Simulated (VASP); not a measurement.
# Sr2PrF3 (P4/mmm) in VASP: relaxation of cell and atoms with PBE

Aim: the relaxation of cell and atoms of Sr2PrF3 with PBE.

All numbers are computed with VASP 6.6.1; they aren't measurements. Logs are shortened: lines on timing, memory, paths and dates and some standing lists are left out, and cuts for length are marked.

**1. The cell of the first run**

Symmetry: P4/mmm, No. 123, tetragonal system. The conventional cell has a = 8.015 Å, b = 8.015 Å, c = 4.582 Å, α = 90.00°, β = 90.00°, γ = 90.00°. Sr (site symmetry mmm) has 2 F at 2.29 Å within 3.0 Å. Pr (site symmetry 4/mmm) has 2 F at 2.29 Å within 3.0 Å. F (site symmetry 4/mmm) has 2 Pr at 2.29 Å within 3.0 Å. F (site symmetry mmm) has 2 Sr at 2.29 Å within 3.0 Å.

The cell was generated, and may not be a known phase.

**2. Relaxation of cell and atoms, PBE**

File INCAR:

```
ALGO = Normal
EDIFF = 1E-7
EDIFFG = -0.01
ENCUT = 600
GGA = PE
GGA_COMPAT = False
IBRION = 2
ISIF = 3
ISMEAR = 0
LASPH = True
LCHARG = False
LMAXMIX = 6
LREAL = False
LWAVE = False
NELM = 200
NELMIN = 4
NSW = 100
PREC = Accurate
SIGMA = 0.1
```

File KPOINTS:

```
k-points
0
Gamma
  6 6 8
```

File POSCAR:

```
Sr2PrF3
1.0
    8.0146857633      0.0000000000      0.0000000000
    0.0000000000      8.0146857633      0.0000000000
    0.0000000000      0.0000000000      4.5820495074
Sr Pr F
2 1 3
Direct
    0.0000000000      0.5000000000      0.0000000000
    0.5000000000      0.0000000000      0.0000000000
    0.0000000000      0.0000000000      0.0000000000
    0.0000000000      0.0000000000      0.5000000000
    0.0000000000      0.5000000000      0.5000000000
    0.5000000000      0.0000000000      0.5000000000
```

Potentials or basis: VASP PAW PBE potentials, release 64 (Sr_sv, Pr_3, F), 4f in core.

On the command line:

```
$ cat potpaw_PBE.64/Sr_sv/POTCAR potpaw_PBE.64/Pr_3/POTCAR potpaw_PBE.64/F/POTCAR > POTCAR
$ mpirun -np 1 vasp_std > vasp.out
```

OUTCAR:

```text
EDIFF = 1E-7
   EDIFFG = -0.01
   ENCUT = 600
   GGA = PE
   IBRION = 2
   ISIF = 3
   ISMEAR = 0
   LASPH = True
   LREAL = False
   NELM = 200
   NELMIN = 4
   NSW = 100
   PREC = Accurate

 ion  position               nearest neighbor table
   1  0.000  0.500  0.000-   5 2.29   5 2.29   3 4.01   3 4.01
   2  0.500  0.000  0.000-   6 2.29   6 2.29   3 4.01   3 4.01
   3  0.000  0.000  0.000-   4 2.29   4 2.29   1 4.01   2 4.01   1 4.01   2 4.01
   4  0.000  0.000  0.500-   3 2.29   3 2.29
   5  0.000  0.500  0.500-   1 2.29   1 2.29
   6  0.500  0.000  0.500-   2 2.29   2 2.29

  LATTYP: Found a simple tetragonal cell.
 ALAT       =     8.0146857633
 C/A-ratio  =     0.5717066948

  Lattice vectors:

 A1 = (   8.0146857633,   0.0000000000,   0.0000000000)
 A2 = (   0.0000000000,   8.0146857633,   0.0000000000)
 A3 = (   0.0000000000,   0.0000000000,   4.5820495074)

Analysis of symmetry for initial positions (statically):
=====================================================================
 Subroutine PRICEL returns:
 Original cell was already a primitive cell.

 Routine SETGRP: Setting up the symmetry group for a
 simple tetragonal supercell.

 Subroutine GETGRP returns: Found 16 space group operations
 (whereof 16 operations were pure point group operations)
 out of a pool of 16 trial point group operations.

The static configuration has the point symmetry D_4h.

Analysis of symmetry for dynamics (positions and initial velocities):
=====================================================================
 Subroutine PRICEL returns:
 Original cell was already a primitive cell.

 Routine SETGRP: Setting up the symmetry group for a
 simple tetragonal supercell.

 Subroutine GETGRP returns: Found 16 space group operations
 (whereof 16 operations were pure point group operations)
 out of a pool of 16 trial point group operations.

The dynamic configuration has the point symmetry D_4h.

 Subroutine INISYM returns: Found 16 space group operations
 (whereof 16 operations are pure point group operations),
 and found     1 'primitive' translations

----------------------------------------------------------------------------------------

                                     Primitive cell

  volume of cell :     294.3288

  direct lattice vectors                    reciprocal lattice vectors
[... 97 lines left out ...]
   EDIFFG = -.1E-01   stopping-criterion for IOM
   NSW    =    100    number of steps for IOM
   IBRION =      2    ionic relax: 0-MD 1-quasi-New 2-CG
   NFREE  =      1    steps in history (QN), initial steepest desc. (CG)
   ISIF   =      3    stress and relaxation
   ISYM   =      2    0-nonsym 1-usesym 2-fastsym
   POTIM  = 0.5000    time-step for ionic-motion
   TEBEG  =    0.0;   TEEND  =   0.0 temperature during run
   PSTRESS=    0.0 pullay stress
   NELECT =      52.0000    total number of electrons
   NUPDOWN=      -1.0000    fix difference up-down
   EMIN   =  10.00;   EMAX   =-10.00  energy-range for DOS
   EFERMI =   0.00;   METHOD = LEGACY
   ISMEAR =     0;   SIGMA  =   0.10  broadening in eV -4-tet -1-fermi 0-gaus
   EFERMI_NEDOS =   21; number of points for ismear=-14 and -15
   IALGO  =     38    algorithm
   IMIX   =      4    mixing-type and parameters
     AMIX     =   0.40;   BMIX     =  1.00
     AMIX_MAG =   1.60;   BMIX_MAG =  1.00
  volume/ion in A,a.u.               =      49.05       331.04
  Fermi-wavevector in a.u.,A,eV,Ry     =   0.918611  1.735923 11.481227  0.843846
  Thomas-Fermi vector in A             =   2.043712
   LORBIT       =      0    0 simple, 1 ext, 2 COOP (PROOUT), +10 PAW based schemes
   GGA     = PE    functional components
   LHFCALC =     F    Hartree Fock is set to
   AEXX    =    0.0000 exact exchange contribution
   IVDW    =     0    specifies the selected vdW correction
   LEPSILON=     F    determine dielectric tensor
   LRPA    =     F    only Hartree local field effects (RPA)
 conjugate gradient relaxation of ions
 non-spin polarized calculation
 Gauss-broadening in eV      SIGMA  =   0.10
  energy-cutoff  :      600.00
  volume of cell :      294.33
 maximum number of plane-waves:      9864
   NGX = 33   NGY = 33   NGZ = 19

--------------------------------------- Ionic step        1  -------------------------------------------

 number of electron      52.0000013 magnetization

 Free energy of the ion-electron system (eV)
  ---------------------------------------------------
  ext. energy  EPLUGINS =         0.00000000
  ---------------------------------------------------
  free energy    TOTEN  =       -26.93784109 eV

  energy without entropy =      -26.90272552  energy(sigma->0) =      -26.92028331

------------------------ aborting loop because EDIFF is reached ----------------------------------------

  FORCE on cell =-STRESS in cart. coord.  units (eV):
  Direction    XX          YY          ZZ          XY          YZ          ZX
  --------------------------------------------------------------------------------------
  -------------------------------------------------------------------------------------
  Total       -0.1289449     -0.1289449      0.4195139      0.0000000      0.0000000      0.0000000
  in kB       -0.7019109     -0.7019109      2.2836218      0.0000000      0.0000000      0.0000000
  external PRESSURE =       0.2932667 kB  Pullay stress =       0.0000000 kB
[... 147 lines left out ...]
--------------------------------------- Ionic step        5  -------------------------------------------

 number of electron      52.0000004 magnetization

 Free energy of the ion-electron system (eV)
  ---------------------------------------------------
  ext. energy  EPLUGINS =         0.00000000
  ---------------------------------------------------
  free energy    TOTEN  =       -26.93894839 eV

  energy without entropy =      -26.90380749  energy(sigma->0) =      -26.92137794

 E-fermi :   0.2699     XC(G=0):  -5.9035

 val. band max:        0.2643061759   @ k =   0.5000   0.0000   0.0000
 cond. band min:       0.2775998718   @ k =   0.3333   0.1667   0.3750
 fundamental gap:      0.0132936959
 Fermi energy:         0.2698729866

 k-point     1 :       0.0000    0.0000    0.0000
  band No.  band energies     occupation
      1     -37.4783      2.00000
      2     -35.9928      2.00000
      3     -35.9928      2.00000
      4     -25.0364      2.00000
      5     -23.6854      2.00000
      6     -23.6853      2.00000
[... 805 lines left out ...]
     30       1.8757      0.00000
     31       1.8782      0.00000

 [... further k-points ...]
[... 5 lines left out ...]
  --------------------------------------------------------------------------------------
  -------------------------------------------------------------------------------------
  Total       -0.0391986     -0.0391986     -0.0229968      0.0000000     -0.0000000      0.0000000
  in kB       -0.2150207     -0.2150207     -0.1261472      0.0000000     -0.0000000      0.0000000
  external PRESSURE =      -0.1853962 kB  Pullay stress =       0.0000000 kB
[... 21 lines left out ...]
  FREE ENERGIE OF THE ION-ELECTRON SYSTEM (eV)
  ---------------------------------------------------
  free  energy   TOTEN  =       -26.9389483877 eV

  energy  without entropy=      -26.9038074911  energy(sigma->0) =      -26.92137794

 reached required accuracy - stopping structural energy minimisation
```

Wall time 17 min (1 thread of Intel Xeon 6975P-C (Granite Rapids), shared host); peak memory 0.82 GiB.

What came out:

- Free energy: -26.9389 eV
- Relaxed volume: 48.68 Å³/atom
- Relaxed cell: a = 7.977 Å, b = 7.977 Å, c = 4.590 Å, α = 90.00°, β = 90.00°, γ = 90.00°
- Space group after relaxing (to 0.1 Å): P4/mmm (No. 123)
- Energy gained by relaxing: 0.2 meV/atom
- Ionic steps: 5
- Pressure after relaxing: 0.0 GPa
- Band gap on the k mesh: zero (bands 26 and 27 overlap by 0.69 eV)

Step by step:
| step | energy change (eV) | largest force (eV/Å) | pressure (GPa) | volume (Å³) |
| --- | --- | --- | --- | --- |
| 1 | 0.0000 | 0.0000 | 0.03 | 294.33 |
| 2 | -0.0001 | 0.0000 | -0.13 | 294.71 |
| 3 | -0.0004 | 0.0000 | -0.06 | 294.53 |
| 4 | -0.0007 | 0.0000 | -0.05 | 293.92 |
| 5 | -0.0011 | 0.0000 | -0.02 | 292.08 |

Final structure:
```yaml
crystal:
  lattice:
    - [7.97746, 0.00000, 0.00000]
    - [0.00000, 7.97746, 0.00000]
    - [0.00000, 0.00000, 4.58956]
  atoms:
    - { symbol: Sr, position: [0.00000, 0.50000, 0.00000] }
    - { symbol: Sr, position: [0.50000, 0.00000, 0.00000] }
    - { symbol: Pr, position: [0.00000, 0.00000, 0.00000] }
    - { symbol: F, position: [0.00000, 0.00000, 0.50000] }
    - { symbol: F, position: [0.00000, 0.50000, 0.50000] }
    - { symbol: F, position: [0.50000, 0.00000, 0.50000] }
```

Levels at points of the mesh, in eV from the Fermi level:
```csv
k point,band 23,band 24,band 25,band 26,band 27,band 28,band 29,band 30
"(0.00, 0.00, 0.00)",-4.98,-4.98,-1.92,-0.43,-0.11,0.66,1.22,1.22
"(0.50, 0.00, 0.00)",-4.98,-4.98,-1.48,-0.51,-0.01,0.19,1.13,1.27
"(0.50, 0.50, 0.00)",-4.98,-4.98,-0.74,-0.27,-0.27,-0.08,0.48,1.43
"(0.00, 0.00, 0.50)",-5.47,-5.47,-1.25,-0.16,0.22,1.44,1.62,1.62
"(0.50, 0.00, 0.50)",-5.49,-5.47,-0.90,0.33,0.35,0.40,1.49,1.66
"(0.50, 0.50, 0.50)",-5.49,-5.47,-0.22,0.42,0.45,0.45,0.63,1.61
```

Caveat: spin-orbit coupling is left out, which moves the levels of the heavy elements; the 4f electrons are frozen in the core, so they carry no moment and show no levels; the run has no spin polarisation.
